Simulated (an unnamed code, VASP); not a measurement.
**Yb: VASP and the unnamed code over several settings**

```
Yb
1.0
     0.00000    2.74310    2.74310
     2.74310    0.00000    2.74310
     2.74310    2.74310    0.00000
Yb
1
Direct
  0.00000 0.00000 0.00000
```

Single points on this cell with VASP 6.6.1 and the unnamed code. Each row is one pair of runs. Alike in all rows: smearing: fermi-dirac, width 0.05 eV; VASP's potentials, cutoff: VASP PAW PBE potentials, release 64 (Yb), 520 eV; the unnamed code's potentials, cutoff: unnamed-code PAW, 420 eV.

| level | spin | k mesh | pressure (GPa), VASP | pressure (GPa), the unnamed code |
| --- | --- | --- | --- | --- |
| PBEsol | collinear, typed start | 8 × 8 × 8 | -5.0 | -3.3 |
| PBEsol | collinear, zero start | 7 × 7 × 7 | -2.0 | -3.3 |
| PBEsol | collinear, typed start | 7 × 7 × 7 | -3.6 | ? |

Task: Fill in what the unnamed code gave in row 3.

Result: Pressure (GPa): -3.2.

Spin-orbit coupling is off throughout.

The unnamed code was a development build.
